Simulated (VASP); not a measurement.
# BAs (I-4m2) in VASP: a series of runs

The runs below take BAs through single point, with r2SCAN.

Everything below comes from runs of VASP 6.6.1. Logs are shortened: lines on timing, memory, paths and dates and some standing lists are left out, and cuts for length are marked.

## (1) The cell of the first run

The structure is tetragonal, space group I-4m2 (No. 119). Conventional cell: a = 3.653 Å, b = 3.653 Å, c = 4.592 Å, α = 90.00°, β = 90.00°, γ = 90.00°. Within 2.9 Å of B (site symmetry -4m2) lie 4 As at 2.16 Å. Within 2.9 Å of As (site symmetry -4m2) lie 4 B at 2.16 Å.

## (2) Single point, r2SCAN (strain +0.080 along x and y, -0.040 along z)

File POSCAR:

```
BAs
1.0
    0.0000000000      2.5832705719      2.2962405084
    2.5832705719      0.0000000000      2.2962405084
    2.5832705719      2.5832705719      0.0000000000
B As
1 1
Direct
    0.0000000000      0.0000000000      0.0000000000
    0.7500000000      0.7500000000      0.7500000000
```

File INCAR.step1:

```
PREC     = Accurate       # precision mode
ENCUT    = 520            # plane-wave cutoff, eV
ISMEAR   = 0              # smearing method
SIGMA    = 0.05           # smearing width, eV
LREAL    = F              # projectors in reciprocal space
LASPH    = T              # aspherical terms in the spheres
NELM     = 100            # most SCF steps
NBANDS   = 11             # bands
GGA      = PE             # functional
ALGO     = Normal         # electronic algorithm
EDIFF    = 1E-4           # SCF threshold, eV
LWAVE    = T              # write WAVECAR
LCHARG   = F              # write CHGCAR
```

File INCAR.step2:

```
PREC     = Accurate       # precision mode
ENCUT    = 520            # plane-wave cutoff, eV
EDIFF    = 1E-6           # SCF threshold, eV
ISMEAR   = 0              # smearing method
SIGMA    = 0.05           # smearing width, eV
LREAL    = F              # projectors in reciprocal space
LASPH    = T              # aspherical terms in the spheres
NELM     = 100            # most SCF steps
ALGO     = Normal         # electronic algorithm
ISIF     = 2              # what is computed and relaxed
LWAVE    = F              # write WAVECAR
LCHARG   = F              # write CHGCAR
METAGGA  = R2SCAN         # meta-GGA
LMIXTAU  = T            
NBANDS   = 11             # bands
ISTART   = 1
```

File KPOINTS:

```
Automatic mesh
0
Gamma
  10 10 10
```

Potentials or basis: VASP PAW PBE potentials, release 64 (B, As).

Started as:

```console
> cat potpaw_PBE.64/B/POTCAR potpaw_PBE.64/As/POTCAR > POTCAR
> cp INCAR.step1 INCAR
> mpirun -np 1 vasp_std > vasp.out
> cp INCAR.step2 INCAR
> mpirun -np 1 vasp_std > vasp.out
```

OUTCAR:

```text
PREC = Accurate
   ENCUT = 520
   EDIFF = 1E-6
   ISMEAR = 0
   LREAL = F
   LASPH = T
   NELM = 100
   ISIF = 2
   METAGGA = R2SCAN
   ISTART = 1

 ion  position               nearest neighbor table
   1  0.000  0.000  0.000-   2 2.16   2 2.16   2 2.16   2 2.16
   2  0.750  0.750  0.750-   1 2.16   1 2.16   1 2.16   1 2.16

  LATTYP: Found a body centered tetragonal cell.
 ALAT       =     3.6532962781
 C/A-ratio  =     1.2570787221

  Lattice vectors:

 A1 = (   0.0000000000,  -2.5832705719,  -2.2962405084)
 A2 = (   0.0000000000,   2.5832705719,  -2.2962405084)
 A3 = (   2.5832705719,   0.0000000000,   2.2962405084)

Analysis of symmetry for initial positions (statically):
=====================================================================
 Subroutine PRICEL returns:
 Original cell was already a primitive cell.

 Routine SETGRP: Setting up the symmetry group for a
 body centered tetragonal supercell.

 Subroutine GETGRP returns: Found  8 space group operations
 (whereof  8 operations were pure point group operations)
 out of a pool of 16 trial point group operations.

The static configuration has the point symmetry D_2d.

Analysis of symmetry for dynamics (positions and initial velocities):
=====================================================================
 Subroutine PRICEL returns:
 Original cell was already a primitive cell.

 Routine SETGRP: Setting up the symmetry group for a
 body centered tetragonal supercell.

 Subroutine GETGRP returns: Found  8 space group operations
 (whereof  8 operations were pure point group operations)
 out of a pool of 16 trial point group operations.

The dynamic configuration has the point symmetry D_2d.

 Subroutine INISYM returns: Found  8 space group operations
 (whereof  8 operations are pure point group operations),
 and found     1 'primitive' translations

----------------------------------------------------------------------------------------

                                     Primitive cell

  volume of cell :      30.6469

  direct lattice vectors                    reciprocal lattice vectors
     0.000000000  2.583270572  2.296240508    -0.193553089  0.193553089  0.217747226
     2.583270572  0.000000000  2.296240508     0.193553089 -0.193553089  0.217747226
     2.583270572  2.583270572  0.000000000     0.193553089  0.193553089 -0.217747226

  length of vectors
     3.456299657  3.456299657  3.653296278     0.349770569  0.349770569  0.349770569

  position of ions in fractional coordinates (direct lattice)
     0.000000000  0.000000000  0.000000000
     0.750000000  0.750000000  0.750000000

  ion indices of the primitive-cell ions
   primitive index   ion index
                 1           1
                 2           2

----------------------------------------------------------------------------------------

 KPOINTS: Automatic mesh

Automatic generation of k-mesh.
 Grid dimensions read from file:
 generate k-points for:   10   10   10

 Generating k-lattice:

  Cartesian coordinates                     Fractional coordinates (reciprocal lattice)
    -0.019355309  0.019355309  0.021774723     0.100000000  0.000000000  0.000000000
     0.019355309 -0.019355309  0.021774723     0.000000000  0.100000000  0.000000000
     0.019355309  0.019355309 -0.021774723    -0.000000000 -0.000000000  0.100000000

  Length of vectors
     0.034977057  0.034977057  0.034977057

  Shift w.r.t. Gamma in fractional coordinates (k-lattice)
     0.000000000  0.000000000  0.000000000

 Subroutine IBZKPT returns following result:
 ===========================================

 Found    102 irreducible k-points:

 Following reciprocal coordinates:
            Coordinates               Weight
  0.000000  0.000000  0.000000      1.000000
  0.100000  0.000000  0.000000      8.000000
  0.200000  0.000000  0.000000      8.000000
  0.300000  0.000000  0.000000      8.000000
  0.400000 -0.000000  0.000000      8.000000
  0.500000 -0.000000  0.000000      4.000000
[... 16 lines left out ...]
  0.300000  0.300000  0.000000      2.000000
  0.400000  0.300000  0.000000      8.000000
 [... further k-points ...]
   k-points           NKPTS =    102   k-points in BZ     NKDIM =    102   number of bands    NBANDS=     11
   number of dos      NEDOS =    301   number of ions     NIONS =      2
   total plane-waves  NPLWV =  21952
   dimension x,y,z NGX =    28 NGY =   28 NGZ =   28
   dimension x,y,z NGXF=    56 NGYF=   56 NGZF=   56
   ions per type =               1   1
   NGX,Y,Z   is equivalent  to a cutoff of  13.47, 13.47, 12.74 a.u.
   NGXF,Y,Z  is equivalent  to a cutoff of  26.94, 26.94, 25.48 a.u.
 SYSTEM =  unknown system
   PREC   = accura    normal or accurate (medium, high low for compatibility)
   ISTART =      1    job   : 0-new  1-cont  2-samecut
   ICHARG =      0    charge: 1-file 2-atom 10-const
   ISPIN  =      1    spin polarized calculation?
   LNONCOLLINEAR =      F non collinear calculations
   LSORBIT =      F    spin-orbit coupling
   LASPH  =      T    aspherical Exc in radial PAW
   ENCUT  =  520.0 eV  38.22 Ry    6.18 a.u.   6.43  6.43  6.79*2*pi/ulx,y,z
   NELM   =    100;   NELMIN=  2; NELMDL=  0     # of ELM steps
   EDIFF  = 0.1E-05   stopping-criterion for ELM
   LREAL  =      F    real-space projection
   EDIFFG = 0.1E-04   stopping-criterion for IOM
   NSW    =      0    number of steps for IOM
   IBRION =     -1    ionic relax: 0-MD 1-quasi-New 2-CG
   NFREE  =      0    steps in history (QN), initial steepest desc. (CG)
   ISIF   =      2    stress and relaxation
   ISYM   =      2    0-nonsym 1-usesym 2-fastsym
   POTIM  = 0.5000    time-step for ionic-motion
   TEBEG  =    0.0;   TEEND  =   0.0 temperature during run
   PSTRESS=    0.0 pullay stress
   NELECT =       8.0000    total number of electrons
   NUPDOWN=      -1.0000    fix difference up-down
   EMIN   =  10.00;   EMAX   =-10.00  energy-range for DOS
   EFERMI =   0.00;   METHOD = LEGACY
   ISMEAR =     0;   SIGMA  =   0.05  broadening in eV -4-tet -1-fermi 0-gaus
   EFERMI_NEDOS =   21; number of points for ismear=-14 and -15
   IALGO  =     38    algorithm
   IMIX   =      4    mixing-type and parameters
     AMIX     =   0.40;   BMIX     =  1.00
     AMIX_MAG =   1.60;   BMIX_MAG =  1.00
  volume/ion in A,a.u.               =      15.32       103.41
  Fermi-wavevector in a.u.,A,eV,Ry     =   1.046267  1.977158 14.893947  1.094674
  Thomas-Fermi vector in A             =   2.181098
   LORBIT       =      0    0 simple, 1 ext, 2 COOP (PROOUT), +10 PAW based schemes
   METAGGA = R2SCAN    functional components
   LHFCALC =     F    Hartree Fock is set to
   AEXX    =    0.0000 exact exchange contribution
   IVDW    =     0    specifies the selected vdW correction
   LEPSILON=     F    determine dielectric tensor
   LRPA    =     F    only Hartree local field effects (RPA)
 non-spin polarized calculation
 Gauss-broadening in eV      SIGMA  =   0.05
  energy-cutoff  :      520.00
  volume of cell :       30.65
 maximum number of plane-waves:       845
 NGX is ok and might be reduce to    28

 number of electron       8.0000001 magnetization

 Free energy of the ion-electron system (eV)
  ---------------------------------------------------
  ext. energy  EPLUGINS =         0.00000000
  ---------------------------------------------------
  free energy    TOTEN  =       -21.96192915 eV

  energy without entropy =      -21.96187270  energy(sigma->0) =      -21.96190093

 E-fermi :   5.3123     XC(G=0): -10.6219

 val. band max:        4.9438445027   @ k =   0.1000   0.0000   0.0000
 cond. band min:       5.3123318378   @ k =   0.4000   0.4000   0.0000
 fundamental gap:      0.3684873350
 Fermi energy:         5.3123271380

 k-point     1 :       0.0000    0.0000    0.0000
  band No.  band energies     occupation
      1     -10.3029      2.00000
      2       4.4535      2.00000
      3       4.4535      2.00000
      4       5.4433      0.00021
      5       7.6457      0.00000
      6       8.2779      0.00000
      7       8.4615      0.00000
      8       8.4615      0.00000
      9      14.6384      0.00000
     10      16.3452      0.00000
     11      18.4913      0.00000

 k-point     2 :       0.1000    0.0000    0.0000
  band No.  band energies     occupation
      1     -10.1473      2.00000
      2       3.3009      2.00000
      3       4.1527      2.00000
      4       4.9438      2.00000
      5       7.7095      0.00000
      6       8.4874      0.00000
      7       8.7835      0.00000
      8       9.6579      0.00000
      9      15.2116      0.00000
     10      15.8136      0.00000
     11      17.0556      0.00000

 k-point     3 :       0.2000    0.0000    0.0000
  band No.  band energies     occupation
      1      -9.6901      2.00000
      2       1.0854      2.00000
      3       3.5440      2.00000
      4       4.4139      2.00000
      5       7.4090      0.00000
      6       9.1879      0.00000
      7       9.2969      0.00000
      8      11.5837      0.00000
      9      15.6587      0.00000
     10      15.7153      0.00000
     11      17.0836      0.00000
[... 267 lines left out ...]
 k-point    23 :       0.3000    0.3000    0.0000
  band No.  band energies     occupation
      1      -8.2441      2.00000
      2       0.0292      2.00000
      3       1.2873      2.00000
      4       1.2873      2.00000
      5       5.5288      0.00000
      6       8.5560      0.00000
      7      13.0124      0.00000
      8      13.0124      0.00000
      9      16.2306      0.00000
     10      18.8336      0.00000
     11      20.3241      0.00000

 k-point    24 :       0.4000    0.3000    0.0000
  band No.  band energies     occupation
      1      -7.5111      2.00000
      2      -1.3324      2.00000
      3       0.8612      2.00000
      4       0.9536      2.00000
      5       5.7921      0.00000
      6       7.9654      0.00000
      7      13.4446      0.00000
      8      13.5334      0.00000
      9      17.2124      0.00000
     10      20.0398      0.00000
     11      20.7199      0.00000

 [... further k-points ...]

------------------------ aborting loop because EDIFF is reached ----------------------------------------

  FORCE on cell =-STRESS in cart. coord.  units (eV):
  Direction    XX          YY          ZZ          XY          YZ          ZX
  --------------------------------------------------------------------------------------
  -------------------------------------------------------------------------------------
  Total       -3.6251187     -3.6251187      0.0668727      0.0000000     -0.0000000     -0.0000000
  in kB     -189.5158969   -189.5158969      3.4960093      0.0000000     -0.0000000     -0.0000000
  external PRESSURE =    -125.1785948 kB  Pullay stress =       0.0000000 kB

 VOLUME and BASIS-vectors are now :
 -----------------------------------------------------------------------------
  energy-cutoff  :      520.00
  volume of cell :       30.65
      direct lattice vectors                 reciprocal lattice vectors
     0.000000000  2.583270572  2.296240508    -0.193553089  0.193553089  0.217747226
     2.583270572  0.000000000  2.296240508     0.193553089 -0.193553089  0.217747226
     2.583270572  2.583270572  0.000000000     0.193553089  0.193553089 -0.217747226

 POSITION                                       TOTAL-FORCE (eV/Angst)
 -----------------------------------------------------------------------------------
      0.00000      0.00000      0.00000         0.000000      0.000000      0.000000
      3.87491      3.87491      3.44436        -0.000000     -0.000000      0.000000
 -----------------------------------------------------------------------------------
    total drift:                               -0.000000     -0.000000      0.000000

  FREE ENERGIE OF THE ION-ELECTRON SYSTEM (eV)
  ---------------------------------------------------
  free  energy   TOTEN  =       -21.9619291534 eV

  energy  without entropy=      -21.9618727049  energy(sigma->0) =      -21.96190093
```

Wall time 1.9 min (1 thread of AMD EPYC 7R13 (Zen 3), shared host); peak memory 0.16 GiB.

What came out:

```yaml
Free_energy: -21.9619 eV
Pressure: -12.5 GPa
Band_gap_on_the_k_mesh: zero (bands 4 and 5 overlap by 0.13 eV)
```

Caveat: the cell differs from its parent crystal (strain +0.080 along x and y, -0.040 along z); the stress differs along the axes, from -19 to 0 GPa; semilocal functionals underestimate gaps, and a narrow one can read as zero; the PAW data sets were made with another functional, which shifts forces and pressure a little.

## (3) Single point, r2SCAN (strain +0.080 along x and y, +0.000 along z)

File POSCAR:

```
BAs
1.0
    0.0000000000      2.5832705719      2.3919171962
    2.5832705719      0.0000000000      2.3919171962
    2.5832705719      2.5832705719      0.0000000000
B As
1 1
Direct
    0.0000000000      0.0000000000      0.0000000000
    0.7500000000      0.7500000000      0.7500000000
```

INCAR.step1 is that of step 2.

INCAR.step2 is that of step 2.

KPOINTS is that of step 2.

Potentials or basis: VASP PAW PBE potentials, release 64 (B, As).

Started as:

```console
> cat potpaw_PBE.64/B/POTCAR potpaw_PBE.64/As/POTCAR > POTCAR
> cp INCAR.step1 INCAR
> mpirun -np 1 vasp_std > vasp.out
> cp INCAR.step2 INCAR
> mpirun -np 1 vasp_std > vasp.out
```

OUTCAR:

```text
PREC = Accurate
   ENCUT = 520
   EDIFF = 1E-6
   ISMEAR = 0
   LREAL = F
   LASPH = T
   NELM = 100
   ISIF = 2
   METAGGA = R2SCAN
   ISTART = 1

 ion  position               nearest neighbor table
   1  0.000  0.000  0.000-   2 2.18   2 2.18   2 2.18   2 2.18
   2  0.750  0.750  0.750-   1 2.18   1 2.18   1 2.18   1 2.18

  LATTYP: Found a body centered tetragonal cell.
 ALAT       =     3.6532962781
 C/A-ratio  =     1.3094570022

  Lattice vectors:

[... 521 lines left out ...]

 [... further k-points ...]

------------------------ aborting loop because EDIFF is reached ----------------------------------------

  FORCE on cell =-STRESS in cart. coord.  units (eV):
  Direction    XX          YY          ZZ          XY          YZ          ZX
  --------------------------------------------------------------------------------------
  -------------------------------------------------------------------------------------
  Total       -3.9869587     -3.9869587     -1.3990181      0.0000000     -0.0000000      0.0000000
  in kB     -200.0950726   -200.0950726    -70.2130738      0.0000000     -0.0000000      0.0000000
  external PRESSURE =    -156.8010730 kB  Pullay stress =       0.0000000 kB

 VOLUME and BASIS-vectors are now :
 -----------------------------------------------------------------------------
  energy-cutoff  :      520.00
  volume of cell :       31.92
      direct lattice vectors                 reciprocal lattice vectors
     0.000000000  2.583270572  2.391917196    -0.193553089  0.193553089  0.209037337
     2.583270572  0.000000000  2.391917196     0.193553089 -0.193553089  0.209037337
     2.583270572  2.583270572  0.000000000     0.193553089  0.193553089 -0.209037337

 POSITION                                       TOTAL-FORCE (eV/Angst)
 -----------------------------------------------------------------------------------
      0.00000      0.00000      0.00000         0.000000      0.000000     -0.000000
      3.87491      3.87491      3.58788        -0.000000     -0.000000      0.000000
 -----------------------------------------------------------------------------------
    total drift:                               -0.000000     -0.000000     -0.000000

  FREE ENERGIE OF THE ION-ELECTRON SYSTEM (eV)
  ---------------------------------------------------
  free  energy   TOTEN  =       -21.9354850113 eV

  energy  without entropy=      -21.9354850113  energy(sigma->0) =      -21.93548501
```

OUTCAR.step1:

```text
PREC = Accurate
   ENCUT = 520
   ISMEAR = 0
   LREAL = F
   LASPH = T
[... 558 lines left out ...]
 -----------------------------------------------------------------------------------
      0.00000      0.00000      0.00000         0.000000      0.000000      0.000000
      3.87491      3.87491      3.58788        -0.000000     -0.000000     -0.000000
 -----------------------------------------------------------------------------------
    total drift:                               -0.000000     -0.000000      0.000000

  FREE ENERGIE OF THE ION-ELECTRON SYSTEM (eV)
  ---------------------------------------------------
  free  energy   TOTEN  =       -11.1641280682 eV

  energy  without entropy=      -11.1641280670  energy(sigma->0) =      -11.16412807
```

OSZICAR.step1:

```text
N       E                     dE             d eps       ncg     rms          rms(c)
DAV:   1     0.116565121313E+02    0.11657E+02   -0.36054E+03  2244   0.627E+02
DAV:   2    -0.107830366337E+02   -0.22440E+02   -0.21552E+02  3010   0.980E+01
DAV:   3    -0.115338785314E+02   -0.75084E+00   -0.74968E+00  2775   0.169E+01
DAV:   4    -0.115363392061E+02   -0.24607E-02   -0.24606E-02  2455   0.112E+00
DAV:   5    -0.115363442459E+02   -0.50398E-05   -0.50397E-05  2680   0.538E-02    0.390E+00
DAV:   6    -0.111965762877E+02    0.33977E+00   -0.11378E+00  2325   0.392E+00    0.193E+00
DAV:   7    -0.111681871619E+02    0.28389E-01   -0.93853E-02  2641   0.158E+00    0.866E-01
DAV:   8    -0.111636750536E+02    0.45121E-02   -0.15933E-02  2463   0.703E-01    0.832E-02
DAV:   9    -0.111639642555E+02   -0.28920E-03   -0.84738E-04  2535   0.150E-01    0.444E-02
DAV:  10    -0.111641216382E+02   -0.15738E-03   -0.19249E-04  2397   0.831E-02    0.106E-02
DAV:  11    -0.111641280682E+02   -0.64300E-05   -0.66427E-06  1203   0.168E-02
   1 F= -.11164128E+02 E0= -.11164128E+02  d E =-.124377E-08
```

Run time: 1.9 min. Hardware: 1 thread of AMD EPYC 7R13 (Zen 3), shared host; peak memory 0.16 GiB.

What came out:

```yaml
Free_energy: -21.9355 eV
Pressure: -15.7 GPa
Band_gap_on_the_k_mesh: 0.47 eV (least direct gap 2.53 eV)
```

Stress tensor (GPa, compression positive):
```
-20.01   0.00   0.00
  0.00 -20.01   0.00
  0.00   0.00  -7.02
```

Caveat: the cell differs from its parent crystal (strain +0.080 along x and y, +0.000 along z); the stress differs along the axes, from -20 to -7 GPa; semilocal functionals underestimate gaps, and a narrow one can read as zero; the PAW data sets were made with another functional, which shifts forces and pressure a little.

[end of part 1 of 2]

The gap in the log of VASP goes by the Fermi energy; the results here count the filled bands.